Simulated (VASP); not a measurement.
# SbP in VASP: a series of runs, part 2 of 2

VASP 6.6.1. The steps go on from the part before.

## 5. Single point, PBE+D3(BJ)

Contents of INCAR:

```
SYSTEM = SbP
  PREC = Accurate
  ENCUT = 400
  EDIFF = 1E-6
  ISMEAR = 0
  SIGMA = 0.02
  LREAL = .False.
  LASPH = .True.
  NELM = 120
  ALGO = Normal
  ISIF = 2
  LWAVE = .False.
  LCHARG = .True.
  LDIPOL = .True.
  IDIPOL = 3
  DIPOL = 0.5 0.5 0.500
  GGA = PE
  IVDW = 12
  LELF = .True.
  LVHAR = .True.
  LVACPOTAV = .True.
  NBANDS = 12
  GGA_COMPAT = .False.
  NELMDL = -8
```

Contents of KPOINTS:

```
regular mesh
0
Gamma
  9 9 1
  0 0 0
```

Contents of POSCAR:

```
SbP
1.0
    3.7040000000      0.0000000000      0.0000000000
   -1.8520000000      3.2077580956      0.0000000000
    0.0000000000      0.0000000000     28.0000000000
P Sb
1 1
Direct
    0.3333333333      0.6666666667      0.5110357143
    0.6666666667      0.3333333333      0.4889642857
```

Potentials or basis: VASP PAW PBE potentials, release 64 (P, Sb).

Run with:

```sh
> cat potpaw_PBE.64/P/POTCAR potpaw_PBE.64/Sb/POTCAR > POTCAR
> mpirun -np 1 vasp_std > vasp.out
```

OUTCAR:

```text
SYSTEM = SbP
   PREC = Accurate
   ENCUT = 400
   EDIFF = 1E-6
   ISMEAR = 0
   LREAL = .False.
   LASPH = .True.
   NELM = 120
   ISIF = 2
   GGA = PE
   IVDW = 12
   NELMDL = -8
 IVDW          = 12

 ion  position               nearest neighbor table
   1  0.333  0.667  0.511-   2 2.23   2 2.23   2 2.23
   2  0.667  0.333  0.489-   1 2.23   1 2.23   1 2.23

  LATTYP: Found a hexagonal cell.
 ALAT       =     3.7040000000
 C/A-ratio  =     7.5593952484

  Lattice vectors:

 A1 = (   3.7040000000,   0.0000000000,   0.0000000000)
 A2 = (  -1.8520000000,   3.2077580956,   0.0000000000)
 A3 = (   0.0000000000,   0.0000000000,  28.0000000000)

Analysis of symmetry for initial positions (statically):
=====================================================================
 Subroutine PRICEL returns:
 Original cell was already a primitive cell.

 Routine SETGRP: Setting up the symmetry group for a
 hexagonal supercell.

 Subroutine GETGRP returns: Found  6 space group operations
 (whereof  6 operations were pure point group operations)
 out of a pool of 24 trial point group operations.

The static configuration has the point symmetry C_3v.

[... 167 lines left out ...]
      6      -1.5653      0.00000
      7      -1.0180      0.00000
      8      -1.0180      0.00000
      9       1.1874      0.00000
     10       1.5453      0.00000
     11       1.8535      0.00000
     12       2.0386      0.00000
[... 151 lines left out ...]
 k-point    12 :       0.3333    0.3333    0.0000
  band No.  band energies     occupation
      1     -14.8638      2.00000
      2     -13.9827      2.00000
      3     -10.1785      2.00000
      4      -5.2232      2.00000
      5      -4.3300      2.00000
      6       0.1308      0.00000
      7       1.3005      0.00000
      8       2.5957      0.00000
      9       3.1670      0.00000
     10       3.6285      0.00000
     11       3.9746      0.00000
     12       5.0335      0.00000

------------------------ aborting loop because EDIFF is reached ----------------------------------------

 Edisp (eV)   -0.45980

 E8    (eV) :    -0.2112

  FORCE on cell =-STRESS in cart. coord.  units (eV):
  Direction    XX          YY          ZZ          XY          YZ          ZX
  --------------------------------------------------------------------------------------
  -------------------------------------------------------------------------------------
  Total      15.11420    15.11420     3.21422     0.00000    -0.00000     0.00000
  in kB      72.78890    72.78890    15.47947     0.00000    -0.00000     0.00000
  external pressure =       53.69 kB  Pullay stress =        0.00 kB

 VOLUME and BASIS-vectors are now :
 -----------------------------------------------------------------------------
  energy-cutoff  :      400.00
  volume of cell :      332.68
      direct lattice vectors                 reciprocal lattice vectors
     3.704000000  0.000000000  0.000000000     0.269978402  0.155872103  0.000000000
    -1.852000000  3.207758096  0.000000000     0.000000000  0.311744206  0.000000000
     0.000000000  0.000000000 28.000000000     0.000000000  0.000000000  0.035714286

 POSITION                                       TOTAL-FORCE (eV/Angst)
 -----------------------------------------------------------------------------------
     -0.00000      2.13851     14.30900         0.000000      0.000000      5.210900
      1.85200      1.06925     13.69100        -0.000000     -0.000000     -5.210900
 -----------------------------------------------------------------------------------
    total drift:                                0.000000     -0.000000      0.000138

  FREE ENERGIE OF THE ION-ELECTRON SYSTEM (eV)
  ---------------------------------------------------
  free  energy   TOTEN  =        -6.3993082480 eV

  energy  without entropy=       -6.3971654729  energy(sigma->0) =       -6.39823686

 vacuum level on the upper side and lower side of the slab         1.751         1.581
```

OSZICAR:

```text
N       E                     dE             d eps       ncg     rms          rms(c)
DAV:   1     0.667527092087E+02    0.66753E+02   -0.24380E+03   288   0.431E+02
DAV:   2     0.661590861652E+00   -0.66091E+02   -0.60375E+02   436   0.884E+01
DAV:   3    -0.612913087976E+01   -0.67907E+01   -0.66792E+01   396   0.366E+01
[... 16 lines left out ...]
DAV:  20    -0.593948817483E+01   -0.12491E-04   -0.12105E-06   392   0.236E-03    0.771E-04
DAV:  21    -0.593949889251E+01   -0.10718E-04   -0.43189E-07   360   0.149E-03    0.651E-04
DAV:  22    -0.593950305430E+01   -0.41618E-05   -0.11152E-07   364   0.719E-04    0.317E-04
DAV:  23    -0.593950728303E+01   -0.42287E-05   -0.16863E-07   356   0.803E-04    0.373E-04
DAV:  24    -0.593950798825E+01   -0.70521E-06   -0.11779E-08   392   0.271E-04
   1 F= -.63993082E+01 E0= -.63982369E+01  d E =-.214278E-02
```

stdout:

```text
POSCAR found type information on POSCAR P Sb
 POSCAR found :  2 types and       2 ions
 scaLAPACK will be used
 LDA part: xc-table for (Slater+PW92), standard interpolation
 POSCAR, INCAR and KPOINTS ok, starting setup
 FFT: planning ... GRIDC
 FFT: planning ... GRID_SOFT
 FFT: planning ... GRID
 WAVECAR not read
 entering main loop
 -----------------------------------------------------------------------------
|                                                                             |
|           W    W    AA    RRRRR   N    N  II  N    N   GGGG   !!!           |
|           W    W   A  A   R    R  NN   N  II  NN   N  G    G  !!!           |
|           W    W  A    A  R    R  N N  N  II  N N  N  G       !!!           |
|           W WW W  AAAAAA  RRRRR   N  N N  II  N  N N  G  GGG   !            |
|           WW  WW  A    A  R   R   N   NN  II  N   NN  G    G                |
|           W    W  A    A  R    R  N    N  II  N    N   GGGG   !!!           |
|                                                                             |
|     Did not find any points to average over, which means that no vacuum     |
|     field-free region was found. Please increase the size of  your cell     |
|     in the dimension of the dipole correction to obtain accurate            |
|     workfunction values.                                                    |
|                                                                             |
 -----------------------------------------------------------------------------
```

Wall time 47 s (1 thread of Intel Xeon 8481C, shared host); peak memory 0.32 GiB.

Results:

```yaml
Free_energy: -6.3993 eV
Largest_force: 5.211 eV/Å
Band_gap_on_the_k_mesh: zero (bands 5 and 6 overlap by 1.05 eV)
Dispersion_energy_per_atom: -0.230 eV
```

Forces on the atoms (eV/Å):
```
P    0.000  0.000  5.211
Sb   0.000  0.000 -5.211
```

Levels at points of the mesh, in eV from the Fermi level:
| k point | band 1 | band 2 | band 3 | band 4 | band 5 | band 6 | band 7 | band 8 | band 9 | band 10 |
| --- | --- | --- | --- | --- | --- | --- | --- | --- | --- | --- |
| (0.00, 0.00, 0.00) | -15.82 | -6.02 | -3.78 | -3.78 | -0.85 | 0.89 | 1.43 | 1.43 | 3.64 | 4.00 |

Caveat: spin-orbit coupling is left out, which moves the levels of the heavy elements.

## 6. Single point, PBE+D3(BJ)

Contents of INCAR:

```
PREC = Accurate
ENCUT = 400
EDIFF = 1E-6
ISMEAR = 0
SIGMA = 0.02
LREAL = F
LASPH = T
NELM = 120
ALGO = Normal
ISIF = 2
LWAVE = F
LCHARG = T
LDIPOL = T
IDIPOL = 3
DIPOL = 0.5 0.5 0.500
GGA = PE
IVDW = 12
LELF = T
LVHAR = T
LVACPOTAV = T
NBANDS = 12
GGA_COMPAT = F
NELMDL = -8
```

Contents of KPOINTS:

```
Automatic mesh
0
Gamma
  9 9 1
```

Contents of POSCAR:

```
SbP
1.0
    3.7040000000      0.0000000000      0.0000000000
   -1.8520000000      3.2077580956      0.0000000000
    0.0000000000      0.0000000000     28.0000000000
P Sb
1 1
Direct
    0.3333333333      0.6666666667      0.5165535714
    0.6666666667      0.3333333333      0.4834464286
```

Potentials or basis: VASP PAW PBE potentials, release 64 (P, Sb).

Run with:

```sh
> cat potpaw_PBE.64/P/POTCAR potpaw_PBE.64/Sb/POTCAR > POTCAR
> mpirun -np 1 vasp_std > vasp.out
```

OUTCAR:

```text
PREC = Accurate
   ENCUT = 400
   EDIFF = 1E-6
   ISMEAR = 0
   LREAL = F
   LASPH = T
   NELM = 120
   ISIF = 2
   GGA = PE
   IVDW = 12
   NELMDL = -8
 IVDW          = 12

 ion  position               nearest neighbor table
   1  0.333  0.667  0.517-   2 2.33   2 2.33   2 2.33
   2  0.667  0.333  0.483-   1 2.33   1 2.33   1 2.33

  LATTYP: Found a hexagonal cell.
 ALAT       =     3.7040000000
 C/A-ratio  =     7.5593952484

  Lattice vectors:

 A1 = (   3.7040000000,   0.0000000000,   0.0000000000)
 A2 = (  -1.8520000000,   3.2077580956,   0.0000000000)
 A3 = (   0.0000000000,   0.0000000000,  28.0000000000)

Analysis of symmetry for initial positions (statically):
=====================================================================
 Subroutine PRICEL returns:
 Original cell was already a primitive cell.

 Routine SETGRP: Setting up the symmetry group for a
 hexagonal supercell.

 Subroutine GETGRP returns: Found  6 space group operations
 (whereof  6 operations were pure point group operations)
 out of a pool of 24 trial point group operations.

The static configuration has the point symmetry C_3v.

Analysis of symmetry for dynamics (positions and initial velocities):
=====================================================================
 Subroutine PRICEL returns:
 Original cell was already a primitive cell.

 Routine SETGRP: Setting up the symmetry group for a
 hexagonal supercell.

 Subroutine GETGRP returns: Found  6 space group operations
 (whereof  6 operations were pure point group operations)
 out of a pool of 24 trial point group operations.

The dynamic configuration has the point symmetry C_3v.

 Subroutine INISYM returns: Found  6 space group operations
 (whereof  6 operations are pure point group operations),
 and found     1 'primitive' translations

----------------------------------------------------------------------------------------
[... 112 lines left out ...]
 Gauss-broadening in eV      SIGMA  =   0.02
  energy-cutoff  :      400.00
  volume of cell :      332.68
 maximum number of plane-waves:      6114
   NGX = 13   NGY = 13   NGZ = 91

 number of electron      10.0000000 magnetization

 dipolmoment           0.000000      0.000000     -0.000003 electrons x Angstroem

 number of electron       9.9999999 magnetization

 dipolmoment           0.000000      0.000000      0.022191 electrons x Angstroem

 Free energy of the ion-electron system (eV)
  ---------------------------------------------------
  ext. energy  EPLUGINS =         0.00000000
  ---------------------------------------------------
  free energy    TOTEN  =        -7.60757374 eV

  energy without entropy =       -7.60646180  energy(sigma->0) =       -7.60701777

 E-fermi :  -3.0561     XC(G=0):  -1.8392

 val. band max:       -3.0688991012   @ k =   0.4444  -0.0000   0.0000
 cond. band min:      -3.0433172098   @ k =   0.1111   0.1111   0.0000
 fundamental gap:      0.0255818914
 Fermi energy:        -3.0561033352

 k-point     1 :       0.0000    0.0000    0.0000
  band No.  band energies     occupation
      1     -18.0272      2.00000
      2      -9.1485      2.00000
      3      -5.8321      2.00000
      4      -5.8321      2.00000
      5      -3.4036      2.00000
      6      -2.6055      0.00000
      7      -1.0518      0.00000
      8      -1.0518      0.00000
      9       1.0732      0.00000
     10       1.5144      0.00000
     11       1.8165      0.00000
     12       2.1052      0.00000
[... 151 lines left out ...]
 k-point    12 :       0.3333    0.3333    0.0000
  band No.  band energies     occupation
      1     -14.6337      2.00000
      2     -13.8030      2.00000
      3      -9.8187      2.00000
      4      -5.6547      2.00000
      5      -4.9667      2.00000
      6      -0.8801      0.00000
      7       1.6066      0.00000
      8       1.9393      0.00000
      9       2.7652      0.00000
     10       3.1552      0.00000
     11       3.8724      0.00000
     12       4.5971      0.00000

------------------------ aborting loop because EDIFF is reached ----------------------------------------

 Edisp (eV)   -0.45487

 E8    (eV) :    -0.2089

  FORCE on cell =-STRESS in cart. coord.  units (eV):
  Direction    XX          YY          ZZ          XY          YZ          ZX
  --------------------------------------------------------------------------------------
  -------------------------------------------------------------------------------------
  Total       7.48125     7.48125     4.81780     0.00000     0.00000     0.00000
  in kB      36.02918    36.02918    23.20219     0.00000     0.00000     0.00000
  external pressure =       31.75 kB  Pullay stress =        0.00 kB

 VOLUME and BASIS-vectors are now :
 -----------------------------------------------------------------------------
  energy-cutoff  :      400.00
  volume of cell :      332.68
      direct lattice vectors                 reciprocal lattice vectors
     3.704000000  0.000000000  0.000000000     0.269978402  0.155872103  0.000000000
    -1.852000000  3.207758096  0.000000000     0.000000000  0.311744206  0.000000000
     0.000000000  0.000000000 28.000000000     0.000000000  0.000000000  0.035714286

 POSITION                                       TOTAL-FORCE (eV/Angst)
 -----------------------------------------------------------------------------------
     -0.00000      2.13851     14.46350         0.000000      0.000000      5.202969
      1.85200      1.06925     13.53650        -0.000000     -0.000000     -5.202969
 -----------------------------------------------------------------------------------
    total drift:                                0.000000     -0.000000     -0.000059

  FREE ENERGIE OF THE ION-ELECTRON SYSTEM (eV)
  ---------------------------------------------------
  free  energy   TOTEN  =        -8.0624420243 eV

  energy  without entropy=       -8.0613300875  energy(sigma->0) =       -8.06188606

 vacuum level on the upper side and lower side of the slab         1.900         1.562
```

stdout:

```text
POSCAR found type information on POSCAR P Sb
 POSCAR found :  2 types and       2 ions
 scaLAPACK will be used
 LDA part: xc-table for (Slater+PW92), standard interpolation
 POSCAR, INCAR and KPOINTS ok, starting setup
 FFT: planning ... GRIDC
 FFT: planning ... GRID_SOFT
 FFT: planning ... GRID
 WAVECAR not read
 entering main loop
 -----------------------------------------------------------------------------
|                                                                             |
|           W    W    AA    RRRRR   N    N  II  N    N   GGGG   !!!           |
|           W    W   A  A   R    R  NN   N  II  NN   N  G    G  !!!           |
|           W    W  A    A  R    R  N N  N  II  N N  N  G       !!!           |
|           W WW W  AAAAAA  RRRRR   N  N N  II  N  N N  G  GGG   !            |
|           WW  WW  A    A  R   R   N   NN  II  N   NN  G    G                |
|           W    W  A    A  R    R  N    N  II  N    N   GGGG   !!!           |
|                                                                             |
|     Did not find any points to average over, which means that no vacuum     |
|     field-free region was found. Please increase the size of  your cell     |
|     in the dimension of the dipole correction to obtain accurate            |
|     workfunction values.                                                    |
|                                                                             |
 -----------------------------------------------------------------------------
```

Wall time 48 s (1 thread of Intel Xeon 8481C, shared host); peak memory 0.32 GiB.

What came out:

```
Free energy                : -8.0624 eV
Largest force              : 5.203 eV/Å
Band gap on the k mesh     : zero (bands 5 and 6 overlap by 0.03 eV)
Dispersion energy per atom : -0.227 eV
```

Forces on the atoms (eV/Å):
```
P    0.000  0.000  5.203
Sb   0.000  0.000 -5.203
```

Caveat: spin-orbit coupling is left out, which moves the levels of the heavy elements.

## 7. Single point, PBE+D3(BJ)

This run uses another cell than the first one.

Contents of INCAR:

```
PREC = Accurate ; ENCUT = 400
EDIFF = 1E-6 ; ISMEAR = 0
SIGMA = 0.02 ; LREAL = False
LASPH = True ; NELM = 120
ALGO = Normal ; ISIF = 2
LWAVE = False ; LCHARG = False
LDIPOL = True ; IDIPOL = 3
DIPOL = 0.5 0.5 0.500 ; GGA = PE
IVDW = 12 ; NBANDS = 12
GGA_COMPAT = False ; NELMDL = -8
```

KPOINTS is that of step 6.

Contents of POSCAR:

```
SbP
1.0
    3.6330000000      0.0000000000      0.0000000000
   -1.8165000000      3.1462702920      0.0000000000
    0.0000000000      0.0000000000     28.0000000000
P Sb
1 1
Direct
    0.3333333333      0.6666666667      0.5276071429
    0.6666666667      0.3333333333      0.4723928571
```

Run with:

```sh
> cat potpaw_PBE.64/P/POTCAR potpaw_PBE.64/Sb/POTCAR > POTCAR
> mpirun -np 1 vasp_std > vasp.out
```

Wall time 40 s (1 thread of Intel Xeon 8481C, shared host); peak memory 0.32 GiB.

It converged, with:

```yaml
Free_energy: -9.6226 eV
Largest_force: 0.943 eV/Å
Band_gap_on_the_k_mesh: 1.03 eV (least direct gap 2.34 eV)
Dispersion_energy_per_atom: -0.229 eV
```

Forces on the atoms (eV/Å):
```
P    0.000  0.000 -0.943
Sb   0.000  0.000  0.943
```

Levels at points of the mesh, in eV from the valence-band top:
```tsv
k point	band 1	band 2	band 3	band 4	band 5	band 6	band 7	band 8	band 9	band 10
(0.00, 0.00, 0.00)	-12.80	-7.08	-1.34	0.00	0.00	2.40	3.53	3.53	4.07	4.71
```

Caveat: spin-orbit coupling is left out, which moves the levels of the heavy elements.

## 8. The runs side by side

| cell | gap on the mesh (eV) | largest force (eV/Å) |
| --- | --- | --- |
| a = 3.704, b = 3.704, c = 28.000 Å, angles 90.0, 90.0, 120.0°, 2 atoms, atomic positions A | none | 3.18 |
| a = 3.633, b = 3.633, c = 28.000 Å, angles 90.0, 90.0, 120.0°, 2 atoms, atomic positions B | none | 6.22 |
| a = 3.775, b = 3.775, c = 28.000 Å, angles 90.0, 90.0, 120.0°, 2 atoms, atomic positions C | none | 4.49 |
| a = 3.704, b = 3.704, c = 28.000 Å, angles 90.0, 90.0, 120.0°, 2 atoms, atomic positions C | none | 5.21 |
| a = 3.704, b = 3.704, c = 28.000 Å, angles 90.0, 90.0, 120.0°, 2 atoms, atomic positions B | none | 5.20 |
| a = 3.633, b = 3.633, c = 28.000 Å, angles 90.0, 90.0, 120.0°, 2 atoms, atomic positions D | 1.03 | 0.94 |

Alike in all rows: task single point; level PBE+D3(BJ); potentials or basis VASP PAW PBE potentials, release 64 (P, Sb); no spin polarisation; k mesh 9 × 9 × 1; cutoff (eV) 400; smearing gaussian 0.02 eV.

Caveats: spin-orbit coupling is left out, which moves the levels of the heavy elements.

Absolute energies hang on the potentials; compare differences alone.

The gap in the log of VASP goes by the Fermi energy; the results here count the filled bands.